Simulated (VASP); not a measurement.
# WSe2 in VASP: single point with PBE+D3(BJ)

Aim: the single point of WSe2 with PBE+D3(BJ).

Program: VASP 6.6.1. These are calculated values, not measurements. Logs are shortened: lines on timing, memory, paths and dates and some standing lists are left out, and cuts for length are marked.

## (1) The cell of the first run

The cell holds a slab with vacuum, 6 atoms: a = 3.285 Å, b = 3.285 Å, c = 24.239 Å, α = 90.00°, β = 90.00°, γ = 120.00°.

## (2) Single point, PBE+D3(BJ) (layers slid over each other, then relaxed in part)

The input, INCAR:

```
SYSTEM = WSe2
PREC = Accurate
ENCUT = 520
EDIFF = 1E-6
ISMEAR = 0
SIGMA = 0.05
LREAL = .False.
LASPH = .True.
NELM = 100
ALGO = Normal
ISIF = 2
LWAVE = .False.
LCHARG = .False.
LDIPOL = .True.
IDIPOL = 3
DIPOL = 0.5 0.5 0.398
GGA = PE
IVDW = 12
NBANDS = 35
```

The input, KPOINTS:

```
regular mesh
0
Gamma
  9 9 1
  0 0 0
```

The input, POSCAR:

```
WSe2
1.0
    3.2854926209      0.0000000000      0.0000000000
   -1.6427463104      2.8453200736      0.0000000000
    0.0000000000      0.0000000000     24.2386466044
Se W
4 2
Direct
    0.3333333333      0.6666666667      0.1856539300
    0.3333333333      0.6666666667      0.3245812271
    0.3333333333      0.8333333333      0.4717120837
    0.3333333333      0.8333333333      0.6106427708
    0.6666666667      0.3333333333      0.2551404873
    0.6666666667      0.5000000000      0.5411535448
```

Potentials or basis: VASP PAW PBE potentials, release 64 (Se, W_sv).

On the command line:

```sh
$ cat potpaw_PBE.64/Se/POTCAR potpaw_PBE.64/W_sv/POTCAR > POTCAR
$ mpirun -np 1 vasp_std > vasp.out
```

OUTCAR:

```text
SYSTEM = WSe2
   PREC = Accurate
   ENCUT = 520
   EDIFF = 1E-6
   ISMEAR = 0
   LREAL = .False.
   LASPH = .True.
   NELM = 100
   ISIF = 2
   GGA = PE
   IVDW = 12
 IVDW          = 12

 ion  position               nearest neighbor table
   1  0.333  0.667  0.186-   5 2.54   5 2.54   5 2.54
   2  0.333  0.667  0.325-   5 2.54   5 2.54   5 2.54
   3  0.333  0.833  0.472-   6 2.54   6 2.54   6 2.54
   4  0.333  0.833  0.611-   6 2.54   6 2.54   6 2.54
   5  0.667  0.333  0.255-   2 2.54   2 2.54   2 2.54   1 2.54   1 2.54   1 2.54
   6  0.667  0.500  0.541-   3 2.54   3 2.54   3 2.54   4 2.54   4 2.54   4 2.54

  LATTYP: Found a hexagonal cell.
 ALAT       =     3.2854926209
 C/A-ratio  =     7.3774771096

  Lattice vectors:

 A1 = (   3.2854926209,   0.0000000000,   0.0000000000)
 A2 = (  -1.6427463104,   2.8453200736,   0.0000000000)
 A3 = (   0.0000000000,   0.0000000000,  24.2386466044)

Analysis of symmetry for initial positions (statically):
=====================================================================
 Subroutine PRICEL returns:
 Original cell was already a primitive cell.

 Routine SETGRP: Setting up the symmetry group for a
 hexagonal supercell.

 Subroutine GETGRP returns: Found  2 space group operations
 (whereof  1 operations were pure point group operations)
 out of a pool of 24 trial point group operations.

The static configuration has the point symmetry C_1 .
 The point group associated with its full space group is C_2 .

Analysis of symmetry for dynamics (positions and initial velocities):
=====================================================================
 Subroutine PRICEL returns:
 Original cell was already a primitive cell.

 Routine SETGRP: Setting up the symmetry group for a
 hexagonal supercell.

 Subroutine GETGRP returns: Found  2 space group operations
 (whereof  1 operations were pure point group operations)
 out of a pool of 24 trial point group operations.

The dynamic configuration has the point symmetry C_1 .
 The point group associated with its full space group is C_2 .

 Subroutine INISYM returns: Found  2 space group operations
 (whereof  1 operations are pure point group operations),
 and found     1 'primitive' translations

----------------------------------------------------------------------------------------

                                     Primitive cell

  volume of cell :     226.5896

  direct lattice vectors                    reciprocal lattice vectors
     3.285492621  0.000000000  0.000000000     0.304368360  0.175727154  0.000000000
    -1.642746310  2.845320074  0.000000000     0.000000000  0.351454309  0.000000000
     0.000000000  0.000000000 24.238646604     0.000000000  0.000000000  0.041256429

  length of vectors
     3.285492621  3.285492621 24.238646604     0.351454309  0.351454309  0.041256429

  position of ions in fractional coordinates (direct lattice)
     0.333333333  0.666666667  0.185653930
     0.333333333  0.666666667  0.324581227
     0.333333333  0.833333333  0.471712084
     0.333333333  0.833333333  0.610642771
     0.666666667  0.333333333  0.255140487
     0.666666667  0.500000000  0.541153545

  ion indices of the primitive-cell ions
   primitive index   ion index
                 1           1
                 2           2
                 3           3
                 4           4
                 5           5
                 6           6

----------------------------------------------------------------------------------------

 KPOINTS: regular mesh

Automatic generation of k-mesh.
 Grid dimensions read from file:
 generate k-points for:    9    9    1

 Generating k-lattice:

  Cartesian coordinates                     Fractional coordinates (reciprocal lattice)
     0.033818707  0.019525239  0.000000000     0.111111111  0.000000000  0.000000000
     0.000000000  0.039050479  0.000000000     0.000000000  0.111111111  0.000000000
     0.000000000  0.000000000  0.041256429     0.000000000  0.000000000  1.000000000

  Length of vectors
     0.039050479  0.039050479  0.041256429

  Shift w.r.t. Gamma in fractional coordinates (k-lattice)
     0.000000000  0.000000000  0.000000000

 Subroutine IBZKPT returns following result:
 ===========================================

 Found     25 irreducible k-points:

 Following reciprocal coordinates:
            Coordinates               Weight
  0.000000  0.000000  0.000000      1.000000
  0.111111  0.000000  0.000000      2.000000
  0.000000  0.111111  0.000000      4.000000
  0.222222  0.000000  0.000000      2.000000
  0.000000  0.222222  0.000000      4.000000
  0.333333  0.000000  0.000000      2.000000
[... 16 lines left out ...]
 -0.222222 -0.444444  0.000000      4.000000
  0.444444  0.333333  0.000000      4.000000
   k-points           NKPTS =     25   k-points in BZ     NKDIM =     25   number of bands    NBANDS=     35
   number of dos      NEDOS =    301   number of ions     NIONS =      6
   total plane-waves  NPLWV = 103680
   dimension x,y,z NGX =    24 NGY =   24 NGZ =  180
   dimension x,y,z NGXF=    48 NGYF=   48 NGZF=  360
   ions per type =               4   2
   NGX,Y,Z   is equivalent  to a cutoff of  12.14, 12.14, 12.35 a.u.
   NGXF,Y,Z  is equivalent  to a cutoff of  24.29, 24.29, 24.69 a.u.
 SYSTEM =  WSe2
   PREC   = accura    normal or accurate (medium, high low for compatibility)
   ISTART =      0    job   : 0-new  1-cont  2-samecut
   ICHARG =      2    charge: 1-file 2-atom 10-const
   ISPIN  =      1    spin polarized calculation?
   LNONCOLLINEAR =      F non collinear calculations
   LSORBIT =      F    spin-orbit coupling
   LASPH  =      T    aspherical Exc in radial PAW
   ENCUT  =  520.0 eV  38.22 Ry    6.18 a.u.   6.11  6.11 45.07*2*pi/ulx,y,z
   NELM   =    100;   NELMIN=  2; NELMDL= -5     # of ELM steps
   EDIFF  = 0.1E-05   stopping-criterion for ELM
   LREAL  =      F    real-space projection
   EDIFFG = 0.1E-04   stopping-criterion for IOM
   NSW    =      0    number of steps for IOM
   IBRION =     -1    ionic relax: 0-MD 1-quasi-New 2-CG
   NFREE  =      0    steps in history (QN), initial steepest desc. (CG)
   ISIF   =      2    stress and relaxation
   ISYM   =      2    0-nonsym 1-usesym 2-fastsym
   POTIM  = 0.5000    time-step for ionic-motion
   TEBEG  =    0.0;   TEEND  =   0.0 temperature during run
   PSTRESS=    0.0 pullay stress
   NELECT =      52.0000    total number of electrons
   NUPDOWN=      -1.0000    fix difference up-down
   EMIN   =  10.00;   EMAX   =-10.00  energy-range for DOS
   EFERMI =   0.00;   METHOD = LEGACY
   ISMEAR =     0;   SIGMA  =   0.05  broadening in eV -4-tet -1-fermi 0-gaus
   EFERMI_NEDOS =   21; number of points for ismear=-14 and -15
   IALGO  =     38    algorithm
   IMIX   =      4    mixing-type and parameters
     AMIX     =   0.40;   BMIX     =  1.00
     AMIX_MAG =   1.60;   BMIX_MAG =  1.00
  volume/ion in A,a.u.               =      37.76       254.85
  Fermi-wavevector in a.u.,A,eV,Ry     =   1.002296  1.894065 13.668373  1.004597
  Thomas-Fermi vector in A             =   2.134774
   LORBIT       =      0    0 simple, 1 ext, 2 COOP (PROOUT), +10 PAW based schemes
   GGA     = PE    functional components
   LHFCALC =     F    Hartree Fock is set to
   AEXX    =    0.0000 exact exchange contribution
   IVDW    =    12    specifies the selected vdW correction
   LEPSILON=     F    determine dielectric tensor
   LRPA    =     F    only Hartree local field effects (RPA)
 non-spin polarized calculation
 Gauss-broadening in eV      SIGMA  =   0.05
  energy-cutoff  :      520.00
  volume of cell :      226.59
 maximum number of plane-waves:      6144
   NGX = 13   NGY = 13   NGZ = 91

 dipolmoment           0.000000      0.000000      0.000004 electrons x Angstroem

 number of electron      51.9999989 magnetization

 dipolmoment           0.000000      0.000000     -0.000334 electrons x Angstroem

 Free energy of the ion-electron system (eV)
  ---------------------------------------------------
  ext. energy  EPLUGINS =         0.00000000
  ---------------------------------------------------
  free energy    TOTEN  =       -43.17068980 eV

  energy without entropy =      -43.17068980  energy(sigma->0) =      -43.17068980

 E-fermi :   1.2577     XC(G=0):  -6.2656

 val. band max:        0.8860356680   @ k =   0.3333   0.3333   0.0000
 cond. band min:       2.4154301781   @ k =   0.2222   0.1111   0.0000
 fundamental gap:      1.5293945101
 Fermi energy:         1.2577293451

 k-point     1 :       0.0000    0.0000    0.0000
  band No.  band energies     occupation
      1     -73.1770      2.00000
      2     -73.1749      2.00000
      3     -37.4241      2.00000
      4     -37.4222      2.00000
      5     -37.2889      2.00000
      6     -37.2884      2.00000
[... 27 lines left out ...]
     34       4.0404      0.00000
     35       5.1894      0.00000

 k-point     2 :       0.1111    0.0000    0.0000
  band No.  band energies     occupation
      1     -73.1757      2.00000
      2     -73.1737      2.00000
      3     -37.4188      2.00000
      4     -37.4169      2.00000
      5     -37.3164      2.00000
      6     -37.3143      2.00000
[... 27 lines left out ...]
     34       4.1676      0.00000
     35       5.6062      0.00000

 k-point     3 :       0.0000    0.1111    0.0000
  band No.  band energies     occupation
      1     -73.1757      2.00000
      2     -73.1737      2.00000
      3     -37.4188      2.00000
      4     -37.4169      2.00000
      5     -37.3167      2.00000
      6     -37.3141      2.00000
[... 27 lines left out ...]
     34       4.1770      0.00000
     35       5.6069      0.00000
[... 723 lines left out ...]
 k-point    23 :      -0.2222   -0.4444    0.0000
  band No.  band energies     occupation
      1     -73.1658      2.00000
      2     -73.1638      2.00000
      3     -37.4873      2.00000
      4     -37.4849      2.00000
      5     -37.3986      2.00000
      6     -37.3968      2.00000
[... 27 lines left out ...]
     34       5.6791      0.00000
     35       6.1337      0.00000

 k-point    24 :       0.4444    0.3333    0.0000
  band No.  band energies     occupation
      1     -73.1658      2.00000
      2     -73.1638      2.00000
      3     -37.4870      2.00000
      4     -37.4853      2.00000
      5     -37.3990      2.00000
      6     -37.3965      2.00000
[... 27 lines left out ...]
     34       5.6826      0.00000
     35       6.1306      0.00000

 [... further k-points ...]

------------------------ aborting loop because EDIFF is reached ----------------------------------------

 vacuum level on the upper side and lower side of the slab       (xc-potential included)        -0.173        -0.167

 Edisp (eV)   -2.31045

 E8    (eV) :    -1.0618

  FORCE on cell =-STRESS in cart. coord.  units (eV):
  Direction    XX          YY          ZZ          XY          YZ          ZX
  --------------------------------------------------------------------------------------
  -------------------------------------------------------------------------------------
  Total       0.03670     0.05208     0.28961    -0.01332     0.15985    -0.09229
  in kB       0.25949     0.36828     2.04778    -0.09422     1.13029    -0.65257
  external pressure =        0.89 kB  Pullay stress =        0.00 kB

 VOLUME and BASIS-vectors are now :
 -----------------------------------------------------------------------------
  energy-cutoff  :      520.00
  volume of cell :      226.59
      direct lattice vectors                 reciprocal lattice vectors
     3.285492621  0.000000000  0.000000000     0.304368360  0.175727154  0.000000000
    -1.642746310  2.845320074  0.000000000     0.000000000  0.351454309  0.000000000
     0.000000000  0.000000000 24.238646604     0.000000000  0.000000000  0.041256429

 POSITION                                       TOTAL-FORCE (eV/Angst)
 -----------------------------------------------------------------------------------
     -0.00000      1.89688      4.50000         0.000036      0.000801     -0.048797
     -0.00000      1.89688      7.86741         0.017180     -0.030910      0.048184
     -0.27379      2.37110     11.43366        -0.018179      0.030333     -0.048184
     -0.27379      2.37110     14.80115         0.000711     -0.000369      0.048797
      1.64275      0.94844      6.18426         0.004716     -0.007878     -0.001150
      1.36896      1.42266     13.11683        -0.004464      0.008023      0.001150
 -----------------------------------------------------------------------------------
    total drift:                                0.000063      0.000016     -0.037487

  FREE ENERGIE OF THE ION-ELECTRON SYSTEM (eV)
  ---------------------------------------------------
  free  energy   TOTEN  =       -45.4811360717 eV

  energy  without entropy=      -45.4811360717  energy(sigma->0) =      -45.48113607

 vacuum level on the upper side and lower side of the slab         5.814         5.821
```

Wall time 2.5 min (1 thread of Intel Xeon Platinum 8488C (Sapphire Rapids), shared host); peak memory 0.41 GiB.

What came out:

```
Free energy                : -45.4811 eV
Largest force              : 0.060 eV/Å
Band gap on the k mesh     : 1.53 eV (least direct gap 1.64 eV)
Dispersion energy per atom : -0.385 eV
```

Forces in eV/Å, atoms in the order of the input:
```
Se   0.000  0.001 -0.049
Se   0.017 -0.031  0.048
Se  -0.018  0.030 -0.048
Se   0.001  0.000  0.049
W    0.005 -0.008 -0.001
W   -0.004  0.008  0.001
```

Caveat: the cell differs from its parent crystal (layers slid over each other, then relaxed in part); spin-orbit coupling is left out, which moves the levels of the heavy elements.
